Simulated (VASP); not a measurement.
# Co2HgSe2 (I4/mmm) in VASP: notebook

The runs below take Co2HgSe2 through relaxation of cell and atoms, with PBE, PBE+U.

All numbers are computed with VASP 6.6.1; they aren't measurements. Logs are shortened: lines on timing, memory, paths and dates and some standing lists are left out, and cuts for length are marked.

## Step 1: The cell of the first run

It takes space group I4/mmm (No. 139, tetragonal). The conventional cell has a = 3.744 Å, b = 3.744 Å, c = 13.134 Å, α = 90.00°, β = 90.00°, γ = 90.00°. Hg (site symmetry 4/mmm) has 8 Se at 3.27 Å and 4 Hg at 3.74 Å and 8 Co at 3.78 Å within 4.3 Å. Se (site symmetry 4mm) has 4 Co at 2.32 Å within 3.1 Å. Co (site symmetry -4m2) has 4 Se at 2.32 Å and 4 Co at 2.65 Å within 3.1 Å.

## Step 2: Relaxation of cell and atoms, PBE

Contents of INCAR:

```
ALGO = Normal
EDIFF = 1E-6
EDIFFG = -0.01
ENCUT = 600
GGA = PE
IBRION = 2
ISIF = 3
ISMEAR = -1
LASPH = True
LCHARG = False
LREAL = False
LWAVE = False
NELM = 80
NSW = 60
PREC = Accurate
SIGMA = 0.0167
```

Contents of KPOINTS:

```
k-points
0
Gamma
  5 5 5
```

Contents of POSCAR:

```
Co2HgSe2
1.0
    0.0000000000      3.7440530000      0.0000000000
    3.7440530000      0.0000000000      0.0000000000
    1.8720260000      1.8720260000     -6.5668480000
Hg Se Co
1 2 2
Direct
    0.0000000000      0.0000000000      0.0000000000
    0.3537000000      0.3537000000      0.2926000000
    0.6463000000      0.6463000000      0.7074000000
    0.7500000000      0.2500000000      0.5000000000
    0.2500000000      0.7500000000      0.5000000000
```

Potentials or basis: VASP PAW PBE potentials, release 64 (Hg, Se, Co).

Command:

```console
> cat potpaw_PBE.64/Hg/POTCAR potpaw_PBE.64/Se/POTCAR potpaw_PBE.64/Co/POTCAR > POTCAR
> mpirun -np 1 vasp_std > vasp.out
```

OUTCAR:

```text
EDIFF = 1E-6
   EDIFFG = -0.01
   ENCUT = 600
   GGA = PE
   IBRION = 2
   ISIF = 3
   ISMEAR = -1
   LASPH = True
   LREAL = False
   NELM = 80
   NSW = 60
   PREC = Accurate

 ion  position               nearest neighbor table
   1  0.000  0.000  0.000-   2 3.27   3 3.27   3 3.27   3 3.27   2 3.27   2 3.27   3 3.27   2 3.27

   2  0.354  0.354  0.293-   4 2.32   5 2.32   5 2.32   4 2.32   1 3.27   1 3.27   1 3.27   1 3.27

   3  0.646  0.646  0.707-   4 2.32   5 2.32   5 2.32   4 2.32   1 3.27   1 3.27   1 3.27   1 3.27

   4  0.750  0.250  0.500-   2 2.32   3 2.32   2 2.32   3 2.32   5 2.65   5 2.65   5 2.65   5 2.65

   5  0.250  0.750  0.500-   2 2.32   3 2.32   2 2.32   3 2.32   4 2.65   4 2.65   4 2.65   4 2.65

  LATTYP: Found a body centered tetragonal cell.
 ALAT       =     3.7440530000
 C/A-ratio  =     3.5078819664

  Lattice vectors:

 A1 = (  -1.8720260000,   1.8720270000,   6.5668480000)
 A2 = (   1.8720270000,  -1.8720260000,   6.5668480000)
 A3 = (   1.8720260000,   1.8720260000,  -6.5668480000)

Analysis of symmetry for initial positions (statically):
=====================================================================
 Subroutine PRICEL returns:
 Original cell was already a primitive cell.

 Routine SETGRP: Setting up the symmetry group for a
 body centered tetragonal supercell.

 Subroutine GETGRP returns: Found 16 space group operations
 (whereof 16 operations were pure point group operations)
 out of a pool of 16 trial point group operations.

The static configuration has the point symmetry D_4h.

Analysis of symmetry for dynamics (positions and initial velocities):
=====================================================================
 Subroutine PRICEL returns:
 Original cell was already a primitive cell.

 Routine SETGRP: Setting up the symmetry group for a
 body centered tetragonal supercell.

 Subroutine GETGRP returns: Found 16 space group operations
 (whereof 16 operations were pure point group operations)
 out of a pool of 16 trial point group operations.

The dynamic configuration has the point symmetry D_4h.

 Subroutine INISYM returns: Found 16 space group operations
 (whereof 16 operations are pure point group operations),
 and found     1 'primitive' translations

----------------------------------------------------------------------------------------

                                     Primitive cell

  volume of cell :      92.0536

  direct lattice vectors                    reciprocal lattice vectors
[... 68 lines left out ...]
   k-points           NKPTS =     18   k-points in BZ     NKDIM =     18   number of bands    NBANDS=     25
   number of dos      NEDOS =    301   number of ions     NIONS =      5
   total plane-waves  NPLWV =  54000
   dimension x,y,z NGX =    30 NGY =   30 NGZ =   60
   dimension x,y,z NGXF=    60 NGYF=   60 NGZF=  120
   ions per type =               1   2   2
   NGX,Y,Z   is equivalent  to a cutoff of  13.32, 13.32, 14.09 a.u.
   NGXF,Y,Z  is equivalent  to a cutoff of  26.64, 26.64, 28.18 a.u.
 SYSTEM =  unknown system
   PREC   = accura    normal or accurate (medium, high low for compatibility)
   ISTART =      0    job   : 0-new  1-cont  2-samecut
   ICHARG =      2    charge: 1-file 2-atom 10-const
   ISPIN  =      1    spin polarized calculation?
   LNONCOLLINEAR =      F non collinear calculations
   LSORBIT =      F    spin-orbit coupling
   LASPH  =      T    aspherical Exc in radial PAW
   ENCUT  =  600.0 eV  44.10 Ry    6.64 a.u.   7.48  7.48 14.14*2*pi/ulx,y,z
   NELM   =     80;   NELMIN=  2; NELMDL= -5     # of ELM steps
   EDIFF  = 0.1E-05   stopping-criterion for ELM
   LREAL  =      F    real-space projection
   EDIFFG = -.1E-01   stopping-criterion for IOM
   NSW    =     60    number of steps for IOM
   IBRION =      2    ionic relax: 0-MD 1-quasi-New 2-CG
   NFREE  =      1    steps in history (QN), initial steepest desc. (CG)
   ISIF   =      3    stress and relaxation
   ISYM   =      2    0-nonsym 1-usesym 2-fastsym
   POTIM  = 0.5000    time-step for ionic-motion
   TEBEG  =    0.0;   TEEND  =   0.0 temperature during run
   PSTRESS=    0.0 pullay stress
   NELECT =      42.0000    total number of electrons
   NUPDOWN=      -1.0000    fix difference up-down
   EMIN   =  10.00;   EMAX   =-10.00  energy-range for DOS
   EFERMI =   0.00;   METHOD = LEGACY
   ISMEAR =    -1;   SIGMA  =   0.02  broadening in eV -4-tet -1-fermi 0-gaus
   EFERMI_NEDOS =   21; number of points for ismear=-14 and -15
   IALGO  =     38    algorithm
   IMIX   =      4    mixing-type and parameters
     AMIX     =   0.40;   BMIX     =  1.00
     AMIX_MAG =   1.60;   BMIX_MAG =  1.00
  volume/ion in A,a.u.               =      18.41       124.24
  Fermi-wavevector in a.u.,A,eV,Ry     =   1.260311  2.381642 21.611263  1.588383
  Thomas-Fermi vector in A             =   2.393827
   LORBIT       =      0    0 simple, 1 ext, 2 COOP (PROOUT), +10 PAW based schemes
   GGA     = PE    functional components
   LHFCALC =     F    Hartree Fock is set to
   AEXX    =    0.0000 exact exchange contribution
   IVDW    =     0    specifies the selected vdW correction
   LEPSILON=     F    determine dielectric tensor
   LRPA    =     F    only Hartree local field effects (RPA)
 conjugate gradient relaxation of ions
 non-spin polarized calculation
  energy-cutoff  :      600.00
  volume of cell :       92.05
 maximum number of plane-waves:      3114
 NGX is ok and might be reduce to    30
   NGX = 15   NGY = 15   NGZ = 29

--------------------------------------- Ionic step        1  -------------------------------------------

 number of electron      42.0000011 magnetization

 Free energy of the ion-electron system (eV)
  ---------------------------------------------------
  ext. energy  EPLUGINS =         0.00000000
  ---------------------------------------------------
  free energy    TOTEN  =       -21.81127003 eV

  energy without entropy =      -21.80246027  energy(sigma->0) =      -21.80686515

 E-fermi :   5.3754     XC(G=0): -10.8170

 val. band max:        5.3744739221   @ k =  -0.2000  -0.2000   0.2000
 cond. band min:       5.3904068968   @ k =   0.4000   0.2000   0.0000
 fundamental gap:      0.0159329748
 Fermi energy:         5.3754460457
[... 1126 lines left out ...]
     24       5.7585      0.00000
     25       7.6976      0.00000

[... ionic steps 4 to 14 ...]

--------------------------------------- Ionic step       15  -------------------------------------------

 number of electron      41.9999987 magnetization

------------------------ aborting loop because EDIFF is reached ----------------------------------------
[... 73 lines left out ...]
--------------------------------------- Ionic step       17  -------------------------------------------

 number of electron      41.9999991 magnetization

 Free energy of the ion-electron system (eV)
  ---------------------------------------------------
  ext. energy  EPLUGINS =         0.00000000
  ---------------------------------------------------
  free energy    TOTEN  =       -22.29810890 eV

  energy without entropy =      -22.29694198  energy(sigma->0) =      -22.29752544

 E-fermi :   3.4173     XC(G=0):  -9.4861

 val. band max:        3.3339725347   @ k =  -0.4000   0.2000  -0.0000
 cond. band min:       3.4221630408   @ k =   0.0000   0.0000   0.2000
 fundamental gap:      0.0881905060
 Fermi energy:         3.4172780404
[... 534 lines left out ...]
  FREE ENERGIE OF THE ION-ELECTRON SYSTEM (eV)
  ---------------------------------------------------
  free  energy   TOTEN  =       -22.2981089032 eV

  energy  without entropy=      -22.2969419798  energy(sigma->0) =      -22.29752544

 reached required accuracy - stopping structural energy minimisation
```

OSZICAR:

```text
N       E                     dE             d eps       ncg     rms          rms(c)
DAV:   1     0.358668195400E+03    0.35867E+03   -0.21377E+04   900   0.195E+03
DAV:   2     0.127174874459E+02   -0.34595E+03   -0.33785E+03   903   0.410E+02
DAV:   3    -0.221990655766E+02   -0.34917E+02   -0.34158E+02  1176   0.141E+02
DAV:   4    -0.235534569619E+02   -0.13544E+01   -0.13486E+01   995   0.275E+01
[... 186 lines left out ...]
DAV:   3    -0.222981355617E+02    0.53829E-03   -0.24887E-03  1080   0.809E-01    0.380E-02
DAV:   4    -0.222981161232E+02    0.19439E-04   -0.12105E-04   914   0.818E-02    0.232E-02
DAV:   5    -0.222981099915E+02    0.61317E-05   -0.28219E-05  1265   0.803E-02    0.772E-03
DAV:   6    -0.222981088672E+02    0.11243E-05   -0.68495E-06   868   0.368E-02    0.355E-03
DAV:   7    -0.222981089032E+02   -0.35930E-07   -0.29691E-07   450   0.516E-03
  17 F= -.22298109E+02 E0= -.22297525E+02  d E =-.432453E-03
```

It took 10 min on 1 thread of Intel Xeon 6975P-C (Granite Rapids), shared host; peak memory 0.26 GiB.

What came out:

```yaml
Free_energy: -22.2981 eV
Relaxed_volume: 22.87 Å³/atom
Relaxed_cell: a = 3.636 Å, b = 3.636 Å, c = 9.020 Å, α = 78.37°, β = 78.37°, γ = 90.00°
Space_group_after_relaxing_to_0.1_Å: I4/mmm (No. 139)
Energy_gained_by_relaxing: 97.4 meV/atom
Ionic_steps: 17
Pressure_after_relaxing: 0.1 GPa
Largest_force_after_relaxing: 0.006 eV/Å
Band_gap_on_the_k_mesh: zero (bands 21 and 22 overlap by 1.12 eV)
```

Forces on the atoms (eV/Å):
```
Hg   0.000  0.000  0.000
Se   0.000  0.000  0.006
Se   0.000  0.000 -0.006
Co   0.000  0.000  0.000
Co   0.000  0.000  0.000
```

Step by step:
| step | energy change (eV) | largest force (eV/Å) | pressure (GPa) | volume (Å³) |
| --- | --- | --- | --- | --- |
| 1 | 0.0000 | 0.1342 | 3.38 | 92.05 |
| 2 | -0.0954 | 0.7520 | -1.40 | 97.30 |
| 3 | -0.0969 | 0.8650 | -2.12 | 98.27 |
| 4 | -0.1806 | 0.8066 | -1.94 | 99.23 |
| 5 | -0.3636 | 0.5289 | -0.89 | 101.81 |
| 6 | -0.3932 | 0.2442 | 3.83 | 105.59 |
| 7 | -0.4436 | 0.0325 | 1.71 | 104.25 |
| 8 | -0.4617 | 0.4722 | -0.59 | 109.52 |
| 9 | -0.4625 | 0.4002 | -0.25 | 108.62 |
| 10 | -0.4800 | 0.1970 | -0.18 | 111.08 |
| 11 | -0.4852 | 0.0158 | -0.03 | 113.42 |
| 12 | -0.4853 | 0.0074 | -0.05 | 113.32 |
| 13 | -0.4860 | 0.0266 | 0.03 | 113.52 |
| 14 | -0.4863 | 0.0747 | 0.33 | 114.02 |
| 15 | -0.4864 | 0.0613 | 0.24 | 113.87 |
| 16 | -0.4868 | 0.0156 | 0.08 | 114.25 |
| 17 | -0.4868 | 0.0060 | 0.06 | 114.33 |

Final structure:
```
Hg Se Co
1.0
     0.00000    3.63632    0.00000
     3.63632    0.00000    0.00000
     1.81816    1.81816   -8.64609
Hg Se Co
1 2 2
Direct
  0.00000 0.00000 0.00000
  0.33266 0.33266 0.33469
  0.66734 0.66734 0.66531
  0.75000 0.25000 0.50000
  0.25000 0.75000 0.50000
```

Levels at points of the mesh, in eV from the Fermi level:
```csv
k point,band 17,band 18,band 19,band 20,band 21,band 22,band 23,band 24
"(0.00, 0.00, 0.00)",-1.18,-0.67,-0.49,-0.49,-0.42,0.00,1.57,1.57
```

Caveat: the volume moved by over 15 % at a fixed basis, so the end points are rough; spin-orbit coupling is left out, which moves the levels of the heavy elements; the run has no spin polarisation.

## Step 3: Relaxation of cell and atoms, PBE

Contents of INCAR:

```
SYSTEM = Co2HgSe2
PREC = Accurate
ENCUT = 600
EDIFF = 1E-6
ISMEAR = -1
SIGMA = 0.0167
LREAL = .FALSE.
LASPH = .TRUE.
NELM = 60
ALGO = Normal
ISIF = 3
LWAVE = .FALSE.
LCHARG = .FALSE.
GGA = PE
IBRION = 2
NSW = 60
EDIFFG = -0.01
```

Contents of KPOINTS:

```
regular mesh
0
G
  5 5 5
  0 0 0
```

POSCAR is that of step 2.

Potentials or basis: VASP PAW PBE potentials, release 64 (Hg, Se, Co).

Command:

```console
> cat potpaw_PBE.64/Hg/POTCAR potpaw_PBE.64/Se/POTCAR potpaw_PBE.64/Co/POTCAR > POTCAR
> mpirun -np 1 vasp_std > vasp.out
```

Run time: 8 min. Hardware: 1 thread of Intel Xeon 6975P-C (Granite Rapids), shared host; peak memory 0.27 GiB.

It converged, with:

```yaml
Free_energy: -22.2981 eV
Relaxed_volume: 22.87 Å³/atom
Relaxed_cell: a = 3.636 Å, b = 3.636 Å, c = 9.020 Å, α = 78.37°, β = 78.37°, γ = 90.00°
Space_group_after_relaxing_to_0.1_Å: I4/mmm (No. 139)
Energy_gained_by_relaxing: 97.4 meV/atom
Ionic_steps: 17
Pressure_after_relaxing: 0.1 GPa
Largest_force_after_relaxing: 0.006 eV/Å
Band_gap_on_the_k_mesh: zero (bands 21 and 22 overlap by 1.12 eV)
```

Forces on the atoms (eV/Å):
```
Hg   0.000  0.000  0.000
Se   0.000  0.000  0.006
Se   0.000  0.000 -0.006
Co   0.000  0.000  0.000
Co   0.000  0.000  0.000
```

The path:
| step | energy change (eV) | largest force (eV/Å) | pressure (GPa) | volume (Å³) |
| --- | --- | --- | --- | --- |
| 1 | 0.0000 | 0.1342 | 3.38 | 92.05 |
| 2 | -0.0954 | 0.7520 | -1.40 | 97.30 |
| 3 | -0.0969 | 0.8650 | -2.12 | 98.27 |
| 4 | -0.1806 | 0.8066 | -1.94 | 99.23 |
| 5 | -0.3636 | 0.5289 | -0.89 | 101.81 |
| 6 | -0.3932 | 0.2442 | 3.83 | 105.59 |
| 7 | -0.4436 | 0.0325 | 1.71 | 104.25 |
| 8 | -0.4617 | 0.4722 | -0.59 | 109.52 |
| 9 | -0.4625 | 0.4002 | -0.25 | 108.62 |
| 10 | -0.4800 | 0.1970 | -0.18 | 111.08 |
| 11 | -0.4852 | 0.0158 | -0.03 | 113.42 |
| 12 | -0.4853 | 0.0074 | -0.05 | 113.32 |
| 13 | -0.4860 | 0.0266 | 0.03 | 113.52 |
| 14 | -0.4863 | 0.0747 | 0.33 | 114.02 |
| 15 | -0.4864 | 0.0613 | 0.24 | 113.87 |
| 16 | -0.4868 | 0.0156 | 0.08 | 114.25 |
| 17 | -0.4868 | 0.0060 | 0.06 | 114.33 |

Final structure:
```cif
data_structure
_symmetry_space_group_name_H-M 'P 1'
_symmetry_Int_Tables_number 1
_cell_length_a 3.6363
_cell_length_b 3.6363
_cell_length_c 9.0203
_cell_angle_alpha 78.372
_cell_angle_beta 78.372
_cell_angle_gamma 90.000
_cell_volume 114.33
loop_
_atom_site_label
_atom_site_type_symbol
_atom_site_fract_x
_atom_site_fract_y
_atom_site_fract_z
_atom_site_occupancy
Hg1 Hg 0.00000 0.00000 0.00000 1
Se1 Se 0.33266 0.33266 0.33469 1
Se2 Se 0.66734 0.66734 0.66531 1
Co1 Co 0.75000 0.25000 0.50000 1
Co2 Co 0.25000 0.75000 0.50000 1
```

Levels at points of the mesh, in eV from the Fermi level:
```csv
k point,band 17,band 18,band 19,band 20,band 21,band 22,band 23,band 24
"(0.00, 0.00, 0.00)",-1.18,-0.67,-0.49,-0.49,-0.42,0.00,1.57,1.57
```

Caveat: the volume moved by over 15 % at a fixed basis, so the end points are rough; spin-orbit coupling is left out, which moves the levels of the heavy elements; the run has no spin polarisation. Spin polarisation is off, so any magnetic state and its effect on volume and gap are missing.

(Part 1 of 2 ends here.)

The gap in the log of VASP goes by the Fermi energy; the results here count the filled bands.